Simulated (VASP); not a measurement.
# Al (Im-3m) in VASP: relaxation of cell and atoms with LDA

Aim: the relaxation of cell and atoms of Al with LDA.

Everything below comes from runs of VASP 6.6.1. Logs are shortened: lines on timing, memory, paths and dates and some standing lists are left out, and cuts for length are marked.

### Step 1. The cell of the first run

Symmetry: Im-3m, No. 229, cubic system. Conventional cell: a = 3.128 Å, b = 3.128 Å, c = 3.128 Å, α = 90.00°, β = 90.00°, γ = 90.00°. Al (site symmetry m-3m) has 14 Al at 2.71 to 3.13 Å within 3.6 Å.

This isn't the form of Al at room conditions, which is fcc.

### Step 2. Relaxation of cell and atoms, LDA (15.31 Å³/atom)

File POSCAR:

```
Al
1.0
   -1.5642436705      1.5642436705      1.5642436705
    1.5642436705     -1.5642436705      1.5642436705
    1.5642436705      1.5642436705     -1.5642436705
Al
1
Direct
    0.0000000000      0.0000000000      0.0000000000
```

File INCAR.step1:

```
ALGO = Normal ; EDIFF = 1E-7
EDIFFG = -0.002 ; ENCUT = 620
GGA = CA ; GGA_COMPAT = F
IBRION = 2 ; ISIF = 3
ISMEAR = -1 ; LASPH = T
LCHARG = F ; LREAL = F
LWAVE = F ; NELM = 120
NELMIN = 4 ; NSW = 80
POTIM = 0.5 ; PREC = Accurate
SIGMA = 0.02
```

File INCAR.step4:

```
ALGO = Normal ; EDIFF = 1E-7
ENCUT = 620 ; GGA = CA
GGA_COMPAT = F ; ISIF = 2
ISMEAR = -1 ; LASPH = T
LCHARG = F ; LREAL = F
LWAVE = F ; NELM = 120
PREC = Accurate ; SIGMA = 0.02
```

File KPOINTS:

```
Automatic mesh
0
Gamma
  16 16 16
  0 0 0
```

Potentials or basis: VASP PAW LDA potentials, release 64 (Al).

Command:

```sh
cat potpaw_LDA.64/Al/POTCAR > POTCAR
cp INCAR.step1 INCAR
cp POSCAR.step1 POSCAR
mpirun -np 1 vasp_std > vasp.out
cp CONTCAR POSCAR
mpirun -np 1 vasp_std > vasp.out
cp CONTCAR POSCAR
mpirun -np 1 vasp_std > vasp.out
cp CONTCAR POSCAR
cp INCAR.step4 INCAR
mpirun -np 1 vasp_std > vasp.out
```

OUTCAR:

```text
EDIFF = 1E-7
   ENCUT = 620
   GGA = CA
   ISIF = 2
   ISMEAR = -1
   LASPH = T
   LREAL = F
   NELM = 120
   PREC = Accurate

 ion  position               nearest neighbor table
   1  0.000  0.000  0.000-

  LATTYP: Found a body centered cubic cell.
 ALAT       =     3.1892623934

  Lattice vectors:

 A1 = (  -1.5946311967,   1.5946311967,   1.5946311967)
 A2 = (   1.5946311967,  -1.5946311967,   1.5946311967)
 A3 = (   1.5946311967,   1.5946311967,  -1.5946311967)

Analysis of symmetry for initial positions (statically):
=====================================================================
 Subroutine PRICEL returns:
 Original cell was already a primitive cell.

 Routine SETGRP: Setting up the symmetry group for a
 body centered cubic supercell.

 Subroutine GETGRP returns: Found 48 space group operations
 (whereof 48 operations were pure point group operations)
 out of a pool of 48 trial point group operations.

The static configuration has the point symmetry O_h .

Analysis of symmetry for dynamics (positions and initial velocities):
=====================================================================
 Subroutine PRICEL returns:
 Original cell was already a primitive cell.

 Routine SETGRP: Setting up the symmetry group for a
 body centered cubic supercell.

 Subroutine GETGRP returns: Found 48 space group operations
 (whereof 48 operations were pure point group operations)
 out of a pool of 48 trial point group operations.

The dynamic configuration has the point symmetry O_h .

 Subroutine INISYM returns: Found 48 space group operations
 (whereof 48 operations are pure point group operations),
 and found     1 'primitive' translations

----------------------------------------------------------------------------------------

                                     Primitive cell

  volume of cell :      16.2196

  direct lattice vectors                    reciprocal lattice vectors
    -1.594631197  1.594631197  1.594631197     0.000000000  0.313552125  0.313552125
     1.594631197 -1.594631197  1.594631197     0.313552125  0.000000000  0.313552125
     1.594631197  1.594631197 -1.594631197     0.313552125  0.313552125  0.000000000

  length of vectors
     2.761982252  2.761982252  2.761982252     0.443429667  0.443429667  0.443429667

  position of ions in fractional coordinates (direct lattice)
     0.000000000  0.000000000  0.000000000

  ion indices of the primitive-cell ions
   primitive index   ion index
                 1           1

----------------------------------------------------------------------------------------

 KPOINTS: Automatic mesh

Automatic generation of k-mesh.
 Grid dimensions read from file:
 generate k-points for:   16   16   16

 Generating k-lattice:

  Cartesian coordinates                     Fractional coordinates (reciprocal lattice)
     0.000000000  0.019597008  0.019597008     0.062500000  0.000000000  0.000000000
     0.019597008  0.000000000  0.019597008     0.000000000  0.062500000  0.000000000
     0.019597008  0.019597008  0.000000000     0.000000000  0.000000000  0.062500000

  Length of vectors
     0.027714354  0.027714354  0.027714354

  Shift w.r.t. Gamma in fractional coordinates (k-lattice)
     0.000000000  0.000000000  0.000000000

 Subroutine IBZKPT returns following result:
 ===========================================

 Found    145 irreducible k-points:

 Following reciprocal coordinates:
            Coordinates               Weight
  0.000000  0.000000  0.000000      1.000000
  0.062500  0.000000  0.000000     12.000000
  0.125000  0.000000  0.000000     12.000000
  0.187500  0.000000  0.000000     12.000000
  0.250000  0.000000  0.000000     12.000000
  0.312500  0.000000  0.000000     12.000000
[... 16 lines left out ...]
  0.187500  0.187500  0.000000     24.000000
  0.250000  0.187500 -0.000000     48.000000
 [... further k-points ...]
   k-points           NKPTS =    145   k-points in BZ     NKDIM =    145   number of bands    NBANDS=      5
   number of dos      NEDOS =    301   number of ions     NIONS =      1
   total plane-waves  NPLWV =  13824
   dimension x,y,z NGX =    24 NGY =   24 NGZ =   24
   dimension x,y,z NGXF=    48 NGYF=   48 NGZF=   48
   ions per type =               1
   NGX,Y,Z   is equivalent  to a cutoff of  14.45, 14.45, 14.45 a.u.
   NGXF,Y,Z  is equivalent  to a cutoff of  28.89, 28.89, 28.89 a.u.
 SYSTEM =  unknown system
   PREC   = accura    normal or accurate (medium, high low for compatibility)
   ISTART =      0    job   : 0-new  1-cont  2-samecut
   ICHARG =      2    charge: 1-file 2-atom 10-const
   ISPIN  =      1    spin polarized calculation?
   LNONCOLLINEAR =      F non collinear calculations
   LSORBIT =      F    spin-orbit coupling
   LASPH  =      T    aspherical Exc in radial PAW
   ENCUT  =  620.0 eV  45.57 Ry    6.75 a.u.   5.61  5.61  5.61*2*pi/ulx,y,z
   NELM   =    120;   NELMIN=  2; NELMDL=  0     # of ELM steps
   EDIFF  = 0.1E-06   stopping-criterion for ELM
   LREAL  =      F    real-space projection
   EDIFFG = 0.1E-05   stopping-criterion for IOM
   NSW    =      0    number of steps for IOM
   IBRION =     -1    ionic relax: 0-MD 1-quasi-New 2-CG
   NFREE  =      0    steps in history (QN), initial steepest desc. (CG)
   ISIF   =      2    stress and relaxation
   ISYM   =      2    0-nonsym 1-usesym 2-fastsym
   POTIM  = 0.5000    time-step for ionic-motion
   TEBEG  =    0.0;   TEEND  =   0.0 temperature during run

   SCALEE = 1.0000    scale energy and forces
   PSTRESS=    0.0 pullay stress
   NELECT =       3.0000    total number of electrons
   NUPDOWN=      -1.0000    fix difference up-down
   EMIN   =  10.00;   EMAX   =-10.00  energy-range for DOS
   EFERMI =   0.00;   METHOD = LEGACY
   ISMEAR =    -1;   SIGMA  =   0.02  broadening in eV -4-tet -1-fermi 0-gaus
   EFERMI_NEDOS =   21; number of points for ismear=-14 and -15
   IALGO  =     38    algorithm
   IMIX   =      4    mixing-type and parameters
     AMIX     =   0.40;   BMIX     =  1.00
     AMIX_MAG =   1.60;   BMIX_MAG =  1.00
  volume/ion in A,a.u.               =      16.22       109.46
  Fermi-wavevector in a.u.,A,eV,Ry     =   0.932757  1.762654 11.837543  0.870035
  Thomas-Fermi vector in A             =   2.059387
   LORBIT       =      0    0 simple, 1 ext, 2 COOP (PROOUT), +10 PAW based schemes
   GGA     = CA    functional components
   LHFCALC =     F    Hartree Fock is set to
   AEXX    =    0.0000 exact exchange contribution
   IVDW    =     0    specifies the selected vdW correction
   LEPSILON=     F    determine dielectric tensor
   LRPA    =     F    only Hartree local field effects (RPA)

   CSHIFT  =0.1000    complex shift for real part using Kramers Kronig

   OMEGAMAX=  -1.0    maximum frequency
 non-spin polarized calculation
  energy-cutoff  :      620.00
  volume of cell :       16.22
 maximum number of plane-waves:       586
   NGX = 11   NGY = 11   NGZ = 11

 number of electron       3.0000000 magnetization

 Free energy of the ion-electron system (eV)
  ---------------------------------------------------
  ext. energy  EPLUGINS =         0.00000000
  ---------------------------------------------------
  free energy    TOTEN  =        -4.08625817 eV

  energy without entropy =       -4.08507212  energy(sigma->0) =       -4.08566515

 E-fermi :   7.9769     XC(G=0): -10.4110

 val. band max:        7.9725676034   @ k =  -0.4375   0.5000   0.3125
 cond. band min:       7.9849397814   @ k =   0.2500   0.1875   0.1250
 fundamental gap:      0.0123721779
 Fermi energy:         7.9768973498

 k-point     1 :       0.0000    0.0000    0.0000
  band No.  band energies     occupation
      1      -3.2434      2.00000
      2      21.2679      0.00000
      3      21.2679      0.00000
      4      21.2679      0.00000
      5      22.6483      0.00000

 k-point     2 :       0.0625    0.0000    0.0000
  band No.  band energies     occupation
      1      -3.1300      2.00000
      2      19.8597      0.00000
      3      20.4320      0.00000
      4      20.8207      0.00000
      5      22.2129      0.00000

 k-point     3 :       0.1250    0.0000    0.0000
  band No.  band energies     occupation
      1      -2.7902      2.00000
      2      17.4063      0.00000
      3      19.3228      0.00000
      4      19.8732      0.00000
      5      21.3056      0.00000

 k-point     4 :       0.1875    0.0000    0.0000
  band No.  band energies     occupation
      1      -2.2257      2.00000
      2      14.8115      0.00000
      3      18.3529      0.00000
      4      18.8657      0.00000
      5      20.3640      0.00000

 k-point     5 :       0.2500    0.0000    0.0000
  band No.  band energies     occupation
      1      -1.4393      2.00000
      2      12.2940      0.00000
      3      17.5551      0.00000
      4      17.9691      0.00000
      5      19.5397      0.00000

 k-point     6 :       0.3125    0.0000    0.0000
  band No.  band energies     occupation
      1      -0.4346      2.00000
      2       9.9201      0.00000
      3      16.9349      0.00000
      4      17.2444      0.00000
      5      18.8802      0.00000

 k-point     7 :       0.3750    0.0000    0.0000
  band No.  band energies     occupation
      1       0.7832      2.00000
      2       7.7167      2.00000
      3      16.4928      0.00000
      4      16.7165      0.00000
      5      18.4028      0.00000

 k-point     8 :       0.4375    0.0000    0.0000
  band No.  band energies     occupation
      1       2.2059      2.00000
      2       5.7005      2.00000
      3      16.2279      0.00000
      4      16.3965      0.00000
      5      18.1146      0.00000

 k-point     9 :       0.5000    0.0000    0.0000
  band No.  band energies     occupation
      1       3.6308      2.00000
      2       4.0775      2.00000
      3      16.1397      0.00000
      4      16.2894      0.00000
      5      18.0182      0.00000

 k-point    10 :       0.0625    0.0625    0.0000
  band No.  band energies     occupation
      1      -2.9033      2.00000
      2      18.6798      0.00000
      3      18.7125      0.00000
      4      20.0627      0.00000
      5      22.1822      0.00000

 k-point    11 :       0.1250    0.0625    0.0000
  band No.  band energies     occupation
      1      -2.4512      2.00000
      2      16.1643      0.00000
      3      17.5966      0.00000
      4      19.0798      0.00000
      5      21.5087      0.00000

 k-point    12 :       0.1875    0.0625    0.0000
  band No.  band energies     occupation
      1      -1.7758      2.00000
      2      13.6061      0.00000
      3      16.6428      0.00000
      4      18.1737      0.00000
      5      20.6408      0.00000

 k-point    13 :       0.2500    0.0625    0.0000
  band No.  band energies     occupation
      1      -0.8802      2.00000
      2      11.1609      0.00000
      3      15.8637      0.00000
      4      17.4237      0.00000
      5      19.8946      0.00000

 k-point    14 :       0.3125    0.0625    0.0000
  band No.  band energies     occupation
      1       0.2311      2.00000
      2       8.8730      0.00000
      3      15.2716      0.00000
      4      16.8535      0.00000
      5      19.3162      0.00000

 k-point    15 :       0.3750    0.0625    0.0000
  band No.  band energies     occupation
      1       1.5521      2.00000
      2       6.7630      2.00000
      3      14.8736      0.00000
      4      16.4711      0.00000
      5      18.9237      0.00000

 k-point    16 :       0.4375    0.0625    0.0000
  band No.  band energies     occupation
      1       3.0646      2.00000
      2       4.8550      2.00000
      3      14.6736      0.00000
      4      16.2793      0.00000
      5      18.7257      0.00000

 k-point    17 :       0.1250    0.1250    0.0000
  band No.  band energies     occupation
      1      -1.8881      2.00000
      2      14.9082      0.00000
      3      15.2745      0.00000
      4      18.1863      0.00000
      5      21.8664      0.00000

 k-point    18 :       0.1875    0.1250    0.0000
  band No.  band energies     occupation
      1      -1.1036      2.00000
      2      12.5672      0.00000
      3      14.2288      0.00000
      4      17.3792      0.00000
      5      21.1629      0.00000

 k-point    19 :       0.2500    0.1250    0.0000
  band No.  band energies     occupation
      1      -0.1014      2.00000
      2      10.2184      0.00000
      3      13.5115      0.00000
      4      16.7261      0.00000
      5      20.5269      0.00000

 k-point    20 :       0.3125    0.1250   -0.0000
  band No.  band energies     occupation
      1       1.1135      2.00000
      2       8.0273      0.14880
      3      12.9996      0.00000
      4      16.2508      0.00000
      5      20.0529      0.00000

 k-point    21 :       0.3750    0.1250    0.0000
  band No.  band energies     occupation
      1       2.5321      2.00000
      2       6.0194      2.00000
      3      12.6919      0.00000
      4      15.9628      0.00000
      5      19.7625      0.00000

 k-point    22 :       0.4375    0.1250   -0.0000
  band No.  band energies     occupation
      1       3.9454      2.00000
      2       4.4093      2.00000
      3      12.5892      0.00000
      4      15.8664      0.00000
      5      19.6649      0.00000

 k-point    23 :       0.1875    0.1875    0.0000
  band No.  band energies     occupation
      1      -0.2124      2.00000
      2      11.5005      0.00000
      3      12.0710      0.00000
      4      16.6651      0.00000
      5      21.7206      0.00000

 k-point    24 :       0.2500    0.1875   -0.0000
  band No.  band energies     occupation
      1       0.8935      2.00000
      2       9.4594      0.00000
      3      11.2259      0.00000
      4      16.1043      0.00000
      5      21.3526      0.00000

 [... further k-points ...]

------------------------ aborting loop because EDIFF is reached ----------------------------------------

  FORCE on cell =-STRESS in cart. coord.  units (eV):
  Direction    XX          YY          ZZ          XY          YZ          ZX
  --------------------------------------------------------------------------------------
  -------------------------------------------------------------------------------------
  Total       -0.0004199     -0.0004199     -0.0004199     -0.0000000      0.0000000     -0.0000000
  in kB       -0.0414821     -0.0414821     -0.0414821     -0.0000000      0.0000000     -0.0000000
  external PRESSURE =      -0.0414821 kB  Pullay stress =       0.0000000 kB

 VOLUME and BASIS-vectors are now :
 -----------------------------------------------------------------------------
  energy-cutoff  :      620.00
  volume of cell :       16.22
      direct lattice vectors                 reciprocal lattice vectors
    -1.594631197  1.594631197  1.594631197     0.000000000  0.313552125  0.313552125
     1.594631197 -1.594631197  1.594631197     0.313552125  0.000000000  0.313552125
     1.594631197  1.594631197 -1.594631197     0.313552125  0.313552125  0.000000000

 POSITION                                       TOTAL-FORCE (eV/Angst)
 -----------------------------------------------------------------------------------
      0.00000      0.00000      0.00000         0.000000      0.000000     -0.000000
 -----------------------------------------------------------------------------------
    total drift:                                0.000000      0.000000     -0.000000

  FREE ENERGIE OF THE ION-ELECTRON SYSTEM (eV)
  ---------------------------------------------------
  free  energy   TOTEN  =        -4.0862581696 eV

  energy  without entropy=       -4.0850721205  energy(sigma->0) =       -4.08566515
```

Wall time 93 s (1 thread of AMD EPYC 7R43 (Zen 3), shared host); peak memory 0.1 GiB.

Results:

| Property | Result |
| --- | --- |
| Free energy | -4.0863 eV |
| Relaxed volume | 16.22 Å³/atom |
| Relaxed cell | a = 2.762 Å, b = 2.762 Å, c = 2.762 Å, α = 109.47°, β = 109.47°, γ = 109.47° |
| Space group after relaxing (to 0.1 Å) | Im-3m (No. 229) |
| Energy gained by relaxing | 13.3 meV/atom |
| Ionic steps | 5 |
| Pressure after relaxing | 0.0 GPa |
| Band gap on the k mesh | zero (an odd number of electrons rules out a gap without spin polarisation) |

Step by step:
| step | energy change (eV) | largest force (eV/Å) | pressure (GPa) | volume (Å³) |
| --- | --- | --- | --- | --- |
| 1 | 0.0000 | 0.0000 | 4.86 | 15.31 |
| 2 | -0.0130 | 0.0000 | -0.65 | 16.36 |
| 3 | -0.0133 | 0.0000 | 0.00 | 16.22 |
| 4 | -0.0133 | 0.0000 | 0.00 | 16.22 |
| 5 | -0.0133 | 0.0000 | 0.00 | 16.22 |

Final structure:
```yaml
crystal:
  lattice:
    - [-1.59463, 1.59463, 1.59463]
    - [1.59463, -1.59463, 1.59463]
    - [1.59463, 1.59463, -1.59463]
  atoms:
    - { symbol: Al, position: [0.00000, 0.00000, 0.00000] }
```

Levels at points of the mesh, in eV from the Fermi level:
```
           k point  band 1  band 2  band 3  band 4  band 5
(0.00, 0.00, 0.00)  -11.22   13.29   13.29   13.29   14.67
(0.50, 0.00, 0.00)   -4.35   -3.90    8.16    8.31   10.04
(0.50, 0.50, 0.50)    1.86    1.86    1.86    3.02    3.02
```
